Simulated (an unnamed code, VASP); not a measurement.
**One calculation of AlGa3N4, two programs**

```
Al Ga N
1.0
     4.55819   -0.26767   -0.26767
    -0.26767    4.55819   -0.26767
    -0.26767   -0.26767    4.55819
Al Ga N
1 3 4
Direct
  0.00000 0.00000 0.00000
  0.50000 0.50000 0.00000
  0.50000 0.00000 0.50000
  0.00000 0.50000 0.50000
  0.75481 0.75481 0.24519
  0.75481 0.24519 0.75481
  0.24519 0.75481 0.75481
  0.24519 0.24519 0.24519
```

Alike in both runs: task single point; functional LDA; k mesh 6 × 6 × 6; occupations gaussian, width 0.05 eV; no spin polarisation.

```csv
,VASP,unnamed code
version,VASP 6.6.1,unnamed code
potentials or method,"VASP PAW LDA potentials, release 64 (Al, Ga_d, N), cutoff 520 eV","scalar-relativistic, plane waves, PAW"
valence electrons in the cell,62,62
```

```csv
,VASP,unnamed code,unnamed code less VASP
gap on the k mesh at the Fermi level (eV),1.34,1.34,+0.003
least direct gap on the mesh (eV),1.34,1.34,+0.003
pressure (GPa),-3.4,-4.2,-0.82
"traceless stress, the component that is largest in VASP (GPa)",24.56,24.21,-0.345
rms of the force components (eV/Å),1.701,1.655,-0.0464
```

LDA's correlation is that of Perdew and Zunger in VASP and of Perdew and Wang (1992) in the unnamed code. Atom by atom the forces differ by 0.047 eV/Å (rms over components).

Cost of the runs:

|  | VASP | unnamed code |
| --- | --- | --- |
| wall time | not given | 7.6 s |
| run on | 1 core | 2 threads |
| processor | Intel Xeon Platinum 8259CL (Skylake/Cascade Lake) | Arm Neoverse V2 |
| launch command | `mpirun -np 1 vasp_std > vasp.out` | `dft run input.yaml --threads 2 --pin off --max-ram 4096MiB --backend cpu --events-out ev --progress --plain --runs-dir out` |

Each run was timed once on a shared host, so it is rough. A time includes anything else that the run computed. The unnamed code was a development build.
